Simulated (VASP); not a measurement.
BN, 12 atoms in the cell. The cell holds a repeated cell, 12 atoms: a = 2.563 Å, b = 2.563 Å, c = 12.554 Å, α = 90.00°, β = 90.00°, γ = 120.00°. 

| Property | Result |
| --- | --- |
| Program | VASP 6.6.1 |
| Task | single point |
| Functional | PBE |
| Potentials or basis | VASP PAW PBE potentials, release 64 (B, N) |
| Cutoff | 520 eV |
| k mesh | 12 × 12 × 4 |
| Occupations | gaussian, width 0.03 eV |
| Spin | no spin polarisation |
| Dipole correction | no |
| Further INCAR settings | ALGO = Normal; EDIFF = 1e-06; NBANDS = 36 |

Potentials or basis: VASP PAW PBE potentials, release 64 (B, N).

The run is started by

```sh
$ cat potpaw_PBE.64/B/POTCAR potpaw_PBE.64/N/POTCAR > POTCAR
$ mpirun -np 1 vasp_std > vasp.out
```

Hardware: 1 thread of Intel Xeon 8481C, on a shared host.

Task: Estimate the wall time of this run.

Result: It took 2.2 min on 1 thread of Intel Xeon 8481C (shared host), peak memory 0.26 GiB. Counts: scf iterations 13, k points 69.
